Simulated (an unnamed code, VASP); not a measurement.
# Two plane-wave programs on WS

```xyz
2
Lattice="0.0000 2.9595 2.9595 2.9595 0.0000 2.9595 2.9595 2.9595 0.0000" Properties=species:S:1:pos:R:3 pbc="T T T"
W     0.0000    0.0000    0.0000
S     1.4797    1.4797    1.4797
```

Alike in both runs: task relaxation of cell and atoms; functional r2SCAN; k mesh 12 × 12 × 12; occupations gaussian, width 0.1 eV; collinear spin; Hubbard terms W d U = 6.2 eV.

|  | VASP | unnamed code |
| --- | --- | --- |
| version | VASP 6.6.1 | unnamed code |
| potentials or method | VASP PAW PBE potentials, release 64 (W_sv, S) | scalar-relativistic, plane waves, PAW |
| plane-wave cutoff (eV) | 600 | 500 |
| valence electrons in the cell | 20 | 20 |

```tsv
	VASP	unnamed code	unnamed code less VASP
gap on the k mesh at the Fermi level, each at its own relaxed structure (eV)	none	none	-
net moment per atom (μB)	2.00	2.00	0.000
size of the moment on the site where the two differ most (μB)	3.24	2.76	-0.480
relaxed volume (Å³/atom)	25.29	25.92	+0.630
relaxed length of the cell vector where the two differ most in proportion (Å)	4.151	4.185	+0.0342
```

VASP's potentials were made for PBE, not for r2SCAN. Site moments also hang on the region over which each program counts them. The programs project onto different local orbitals, so the same U acts differently, and such runs can settle in different states. A gap of «none» marks a metal or a gap that the smearing closes. The unnamed code's warnings: filled band counts differ across k points.

Neither program's run includes spin-orbit coupling.

How long it took:

|  | VASP | unnamed code |
| --- | --- | --- |
| wall time | not given | 67 s |
| run on | 4 cores (one MPI rank each) | 1 thread |
| processor | virtual AMD Turin | Intel Xeon Platinum 8375C (Ice Lake) |
| launch command | `mpirun -np 4 vasp_std > vasp.out` | `dft run input.yaml --threads 1 --pin off --max-ram 2560MiB --backend cpu --events-out ev --progress --plain --runs-dir out` |

Each time is that of a single run on a shared host, so it is rough. The unnamed code's time covers its whole relaxation, of 2 steps. The unnamed code was a development build. These times show the scale of the cost.
